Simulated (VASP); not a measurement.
# MnAl7O12 (P1) in VASP: single point with PBEsol+U

Aim: the single point of MnAl7O12 with PBEsol+U.

Program: VASP 6.6.1. These are calculated values, not measurements. Logs are shortened: lines on timing, memory, paths and dates and some standing lists are left out, and cuts for length are marked.

### 1 The cell of the first run

The typed cell holds 20 atoms: a = 10.253 Å, b = 5.127 Å, c = 5.127 Å, α = 55.25°, β = 55.25°, γ = 55.25°.

### 2 Single point, PBEsol+U

Input file INCAR:

```
SYSTEM = MnAl7O12
PREC = Accurate
ENCUT = 600
EDIFF = 1E-6
ISMEAR = 0
SIGMA = 0.05
LREAL = .FALSE.
LASPH = .TRUE.
NELM = 200
ALGO = Normal
ISIF = 2
LWAVE = .FALSE.
LCHARG = .TRUE.
LMAXMIX = 4
LDAU = .TRUE.
LDAUTYPE = 2
LDAUL = 2 -1 -1
LDAUU = 5.5 0 0
LDAUJ = 0 0 0
LDAUPRINT = 1
GGA = PS
LELF = .TRUE.
LVHAR = .TRUE.
NBANDS = 69
GGA_COMPAT = .FALSE.
```

Input file KPOINTS:

```
regular mesh
0
G
  2 4 4
  0 0 0
```

Input file POSCAR:

```
MnAl7O12
1.0
    4.7540000000      2.7447232000      8.6600000000
   -2.3770000000      1.3723616000      4.3300000000
    0.0000000000     -2.7447232000      4.3300000000
Mn Al O
1 7 12
Direct
    0.4261839170      0.8561121020      0.8539454160
    0.9268624838      0.8533590278      0.8510195601
    0.3249062404      0.6524073801      0.6447634616
    0.8258039623      0.6428195203      0.6533157516
    0.0717329756      0.1588161251      0.1503817188
    0.5753509743      0.1433427366      0.1429541838
    0.1742902910      0.3587117231      0.3503867461
    0.6781755567      0.3455344742      0.3515715990
    0.0282438456      0.4461386679      0.7495607557
    0.5300965774      0.4184712881      0.7501474164
    0.3761697932      0.0556693063      0.4257641186
    0.8762625857      0.0561021248      0.4439501567
    0.2217492000      0.7609804889      0.0571663849
    0.7234862930      0.7444283621      0.0556679760
    0.4755765562      0.5303924909      0.2675850102
    0.9680025057      0.5639312936      0.2536093610
    0.1240311947      0.9504368077      0.5558185458
    0.6317915607      0.9308529523      0.5504772630
    0.2626777302      0.2846516013      0.9471703654
    0.7786057564      0.2468415271      0.9447442092
```

Potentials or basis: VASP PAW PBE potentials, release 64 (Mn_pv, Al, O).

Run with:

```
$ cat potpaw_PBE.64/Mn_pv/POTCAR potpaw_PBE.64/Al/POTCAR potpaw_PBE.64/O/POTCAR > POTCAR
$ mpirun -np 1 vasp_std > vasp.out
```

OUTCAR:

```text
SYSTEM = MnAl7O12
   PREC = Accurate
   ENCUT = 600
   EDIFF = 1E-6
   ISMEAR = 0
   LREAL = .FALSE.
   LASPH = .TRUE.
   NELM = 200
   ISIF = 2
   GGA = PS

 ion  position               nearest neighbor table
   1  0.426  0.856  0.854-  18 1.87  15 1.94  13 1.95  19 1.99  11 2.06  10 2.11   3 2.66   6 2.81
                             5 2.81   6 2.82   3 3.20   3 3.22   4 3.23
   2  0.927  0.853  0.851-  20 1.84  17 1.85  16 1.85  12 1.96   9 1.96  14 1.98   4 2.64   5 2.75
                             5 2.78   6 2.78   4 3.20   3 3.22   4 3.24
   3  0.325  0.652  0.645-  19 1.81  15 1.84  17 1.86  11 1.93  10 1.96  13 2.00   1 2.66   7 2.79
                             7 2.80   8 2.80   1 3.20   1 3.22   2 3.22
   4  0.826  0.643  0.653-  16 1.83  18 1.84  20 1.85  14 1.94   9 1.94  12 1.98   2 2.64   7 2.76
                             8 2.77   8 2.79   2 3.20   1 3.23   2 3.24
   5  0.072  0.159  0.150-  12 1.85   9 1.85  13 1.86  19 1.92  16 1.95  17 1.96   7 2.62   2 2.75
                             2 2.78   1 2.81   8 3.20   7 3.24   7 3.24
   6  0.575  0.143  0.143-  10 1.83  11 1.84  14 1.85  15 1.94  20 1.97  18 1.99   8 2.67   2 2.78
                             1 2.81   1 2.82   8 3.20   8 3.22   7 3.23
   7  0.174  0.359  0.350-  11 1.85   9 1.85  13 1.88  19 1.90  17 1.96  16 1.97   5 2.62   4 2.76
                             3 2.79   3 2.80   6 3.23   5 3.24   5 3.24
   8  0.678  0.346  0.352-  10 1.82  12 1.85  14 1.86  15 1.93  20 1.96  18 1.98   6 2.67   4 2.77
                             4 2.79   3 2.80   6 3.20   5 3.20   6 3.22
   9  0.028  0.446  0.750-   7 1.85   5 1.85   4 1.94   2 1.96
  10  0.530  0.418  0.750-   8 1.82   6 1.83   3 1.96   1 2.11
  11  0.376  0.056  0.426-   6 1.84   7 1.85   3 1.93   1 2.06
  12  0.876  0.056  0.444-   8 1.85   5 1.85   2 1.96   4 1.98
  13  0.222  0.761  0.057-   5 1.86   7 1.88   1 1.95   3 2.00
  14  0.723  0.744  0.056-   6 1.85   8 1.86   4 1.94   2 1.98
  15  0.476  0.530  0.268-   3 1.84   8 1.93   1 1.94   6 1.94
  16  0.968  0.564  0.254-   4 1.83   2 1.85   5 1.95   7 1.97
  17  0.124  0.950  0.556-   2 1.85   3 1.86   5 1.96   7 1.96
  18  0.632  0.931  0.550-   4 1.84   1 1.87   8 1.98   6 1.99
  19  0.263  0.285  0.947-   3 1.81   7 1.90   5 1.92   1 1.99
  20  0.779  0.247  0.945-   2 1.84   4 1.85   8 1.96   6 1.97

  LATTYP: Found a base centered monoclinic cell.
 ALAT       =     9.0845531184
 B/A-ratio  =     0.5233058759
 C/A-ratio  =     0.9063923615
 COS(beta)  =    -0.3021307872

  Lattice vectors:

 A1 = (  -2.3770000000,   1.3723616000,   4.3300000000)
 A2 = (   0.0000000000,  -2.7447232000,   4.3300000000)
 A3 = (   7.1310000000,   4.1170848000,   0.0000000000)

Analysis of symmetry for initial positions (statically):
=====================================================================
 Subroutine PRICEL returns:
 Original cell was already a primitive cell.

 Routine SETGRP: Setting up the symmetry group for a
 base centered monoclinic supercell.

 Subroutine GETGRP returns: Found  1 space group operations
 (whereof  1 operations were pure point group operations)
 out of a pool of  4 trial point group operations.

The static configuration has the point symmetry C_1 .

Analysis of symmetry for dynamics (positions and initial velocities):
=====================================================================
 Subroutine PRICEL returns:
 Original cell was already a primitive cell.

 Routine SETGRP: Setting up the symmetry group for a
 base centered monoclinic supercell.

 Subroutine GETGRP returns: Found  1 space group operations
 (whereof  1 operations were pure point group operations)
 out of a pool of  4 trial point group operations.

The dynamic configuration has the point symmetry C_1 .

 Subroutine INISYM returns: Found  1 space group operations
 (whereof  1 operations are pure point group operations),
 and found     1 'primitive' translations

----------------------------------------------------------------------------------------

                                     Primitive cell

  volume of cell :     169.4989

  direct lattice vectors                    reciprocal lattice vectors
     4.754000000  2.744723200  8.660000000     0.105174590  0.060722577  0.038491147
[... 143 lines left out ...]
   ISYM   =      2    0-nonsym 1-usesym 2-fastsym
   POTIM  = 0.5000    time-step for ionic-motion
   TEBEG  =    0.0;   TEEND  =   0.0 temperature during run
   PSTRESS=    0.0 pullay stress
   NELECT =     106.0000    total number of electrons
   NUPDOWN=      -1.0000    fix difference up-down
   EMIN   =  10.00;   EMAX   =-10.00  energy-range for DOS
   EFERMI =   0.00;   METHOD = LEGACY
   ISMEAR =     0;   SIGMA  =   0.05  broadening in eV -4-tet -1-fermi 0-gaus
   EFERMI_NEDOS =   21; number of points for ismear=-14 and -15
   IALGO  =     38    algorithm
   IMIX   =      4    mixing-type and parameters
     AMIX     =   0.40;   BMIX     =  1.00
     AMIX_MAG =   1.60;   BMIX_MAG =  1.00
  volume/ion in A,a.u.               =       8.47        57.19
  Fermi-wavevector in a.u.,A,eV,Ry     =   1.399978  2.645574 26.666574  1.959938
  Thomas-Fermi vector in A             =   2.522984
   LORBIT       =      0    0 simple, 1 ext, 2 COOP (PROOUT), +10 PAW based schemes
 LDA+U is selected, type is set to LDAUTYPE =  2
   angular momentum for each species LDAUL =     2   -1   -1
   U (eV)           for each species LDAUU =   5.5  0.0  0.0
   J (eV)           for each species LDAUJ =   0.0  0.0  0.0
   GGA     = PS    functional components
   LHFCALC =     F    Hartree Fock is set to
   AEXX    =    0.0000 exact exchange contribution
   IVDW    =     0    specifies the selected vdW correction
   LEPSILON=     F    determine dielectric tensor
   LRPA    =     F    only Hartree local field effects (RPA)
 non-spin polarized calculation
 Gauss-broadening in eV      SIGMA  =   0.05
  energy-cutoff  :      600.00
  volume of cell :      169.50
 maximum number of plane-waves:      5676
 NGX is ok and might be reduce to    84

atom =   1  type =  1  l = 2

 onsite density matrix

spin component  1

  0.5553 -0.3259  0.0525  0.0628  0.0056
 -0.3259  0.6634 -0.0721  0.0085  0.0290
  0.0525 -0.0721  0.1164 -0.0760 -0.0792
  0.0628  0.0085 -0.0760  0.6080  0.3486
  0.0056  0.0290 -0.0792  0.3486  0.5602

spin component  2

  0.5553 -0.3259  0.0525  0.0628  0.0056
 -0.3259  0.6634 -0.0721  0.0085  0.0290
  0.0525 -0.0721  0.1164 -0.0760 -0.0792
  0.0628  0.0085 -0.0760  0.6080  0.3486
  0.0056  0.0290 -0.0792  0.3486  0.5602

 occupancies and eigenvectors

  o =  0.0924  v =  0.0691 -0.0787 -0.9858 -0.0852 -0.0994  0.0000  0.0000  0.0000  0.0000  0.0000      0.0000  0.0000  0.0000  0.0000  0.0000  0.0000  0.0000  0.0000  0.0000  0.0000
  o =  0.0924  v =  0.0000  0.0000  0.0000  0.0000  0.0000  0.0691 -0.0787 -0.9858 -0.0852 -0.0994      0.0000  0.0000  0.0000  0.0000  0.0000  0.0000  0.0000  0.0000  0.0000  0.0000
  o =  0.2250  v =  0.0000  0.0000  0.0000  0.0000  0.0000  0.3112  0.1998 -0.0039 -0.6556  0.6584      0.0000  0.0000  0.0000  0.0000  0.0000  0.0000  0.0000  0.0000  0.0000  0.0000
  o =  0.2250  v =  0.3112  0.1998 -0.0039 -0.6556  0.6584  0.0000  0.0000  0.0000  0.0000  0.0000      0.0000  0.0000  0.0000  0.0000  0.0000  0.0000  0.0000  0.0000  0.0000  0.0000
  o =  0.2823  v =  0.0000  0.0000  0.0000  0.0000  0.0000 -0.6933 -0.6154 -0.0148 -0.1958  0.3195      0.0000  0.0000  0.0000  0.0000  0.0000  0.0000  0.0000  0.0000  0.0000  0.0000
  o =  0.2823  v = -0.6933 -0.6154 -0.0148 -0.1958  0.3195  0.0000  0.0000  0.0000  0.0000  0.0000      0.0000  0.0000  0.0000  0.0000  0.0000  0.0000  0.0000  0.0000  0.0000  0.0000
  o =  0.9509  v = -0.5716  0.7199 -0.1461  0.2325  0.2822  0.0000  0.0000  0.0000  0.0000  0.0000      0.0000  0.0000  0.0000  0.0000  0.0000  0.0000  0.0000  0.0000  0.0000  0.0000
  o =  0.9509  v =  0.0000  0.0000  0.0000  0.0000  0.0000 -0.5716  0.7199 -0.1461  0.2325  0.2822      0.0000  0.0000  0.0000  0.0000  0.0000  0.0000  0.0000  0.0000  0.0000  0.0000
  o =  0.9528  v =  0.0000  0.0000  0.0000  0.0000  0.0000  0.3018 -0.2384 -0.0809  0.6860  0.6123      0.0000  0.0000  0.0000  0.0000  0.0000  0.0000  0.0000  0.0000  0.0000  0.0000
  o =  0.9528  v =  0.3018 -0.2384 -0.0809  0.6860  0.6123  0.0000  0.0000  0.0000  0.0000  0.0000      0.0000  0.0000  0.0000  0.0000  0.0000  0.0000  0.0000  0.0000  0.0000  0.0000

 number of electron     105.9999999 magnetization

 Free energy of the ion-electron system (eV)
  ---------------------------------------------------
  ext. energy  EPLUGINS =         0.00000000
  ---------------------------------------------------
  free energy    TOTEN  =      -153.40590939 eV

  energy without entropy =     -153.40590939  energy(sigma->0) =     -153.40590939

 E-fermi :   6.8085     XC(G=0): -12.1057

 val. band max:        6.4807598545   @ k =   0.0000   0.2500   0.2500
 cond. band min:       9.1069298412   @ k =   0.0000   0.0000   0.0000
 fundamental gap:      2.6261699867
 Fermi energy:         6.8085148459

 k-point     1 :       0.0000    0.0000    0.0000
  band No.  band energies     occupation
      1     -41.2970      2.00000
      2     -40.5555      2.00000
      3     -40.0452      2.00000
      4     -13.1998      2.00000
      5     -12.0709      2.00000
      6     -11.9634      2.00000
[... 1349 lines left out ...]
     64      17.3282      0.00000
     65      17.4204      0.00000
 [bands above 65 left out]

------------------------ aborting loop because EDIFF is reached ----------------------------------------

  FORCE on cell =-STRESS in cart. coord.  units (eV):
  Direction    XX          YY          ZZ          XY          YZ          ZX
  --------------------------------------------------------------------------------------
  -------------------------------------------------------------------------------------
  Total        7.1224755      7.1041105      4.0648691      0.5613477     -0.0524220      0.4386463
  in kB       67.3247366     67.1511432     38.4229115      5.3061028     -0.4955156      4.1462754
  external PRESSURE =      57.6329304 kB  Pullay stress =       0.0000000 kB

 VOLUME and BASIS-vectors are now :
 -----------------------------------------------------------------------------
  energy-cutoff  :      600.00
  volume of cell :      169.50
      direct lattice vectors                 reciprocal lattice vectors
     4.754000000  2.744723200  8.660000000     0.105174590  0.060722577  0.038491147
    -2.377000000  1.372361600  4.330000000    -0.210349180  0.121445155  0.076982294
     0.000000000 -2.744723200  4.330000000     0.000000000 -0.242890309  0.076982294

 POSITION                                       TOTAL-FORCE (eV/Angst)
 -----------------------------------------------------------------------------------
     -0.00890      0.00081     11.09530         0.073531     -0.267610     -0.200742
      2.37787      1.37928     15.40659        -0.004764      0.005300      0.037162
     -0.00617      0.01742      8.43044        -0.180961      0.088164     -0.099290
      2.39789      1.35561     12.76373        -0.037943      0.008421     -0.115063
     -0.03649      0.00208      1.96003         0.159202      0.005255     -0.150260
      2.39449      1.38353      6.22221         0.027430     -0.113506      0.308742
[... 12 lines left out ...]
      0.57215     -1.48810      7.60858         1.211346      0.097262     -0.517914
      3.11475     -0.11725     11.90229        -0.017650      0.054005     -0.021789
 -----------------------------------------------------------------------------------
    total drift:                               -0.000521     -0.000229      0.000889

  FREE ENERGIE OF THE ION-ELECTRON SYSTEM (eV)
  ---------------------------------------------------
  free  energy   TOTEN  =      -153.4059093925 eV

  energy  without entropy=     -153.4059093925  energy(sigma->0) =     -153.40590939
```

Run time: 36 min. Hardware: 1 thread of Intel Xeon 8259CL, shared host; peak memory 0.53 GiB.

What came out:

| Property | Result |
| --- | --- |
| Free energy | -153.4059 eV |
| Pressure | 5.8 GPa |
| Largest force | 1.321 eV/Å |
| Band gap on the k mesh | 2.63 eV (least direct gap 2.66 eV) |

Forces in eV/Å, atoms in the order of the input:
```
Mn   0.074 -0.268 -0.201
Al  -0.005  0.005  0.037
Al  -0.181  0.088 -0.099
Al  -0.038  0.008 -0.115
Al   0.159  0.005 -0.150
Al   0.027 -0.114  0.309
Al  -0.156 -0.039  0.145
Al   0.212  0.224 -0.160
O   -0.029 -0.008  0.035
O   -0.742 -0.040  0.848
O    0.066 -0.342  0.478
O   -0.062 -0.064 -0.009
O   -0.002 -0.262 -0.325
O   -0.054 -0.038  0.003
O   -0.676  0.453 -0.322
O    0.117  0.071 -0.044
O    0.031  0.003  0.021
O    0.065  0.164  0.090
O    1.211  0.097 -0.518
O   -0.018  0.054 -0.022
```

Eigenvalues of the final occupation matrices:
```
    site  spin  trace               eigenvalues
site 1 d     1   2.50  0.09 0.23 0.28 0.95 0.95
site 1 d     2   2.50  0.09 0.23 0.28 0.95 0.95
```

Caveat: the cell stands under pressure; the PAW data sets were made with another functional, which shifts forces and pressure a little; the run has no spin polarisation. A k mesh can miss the band edges.
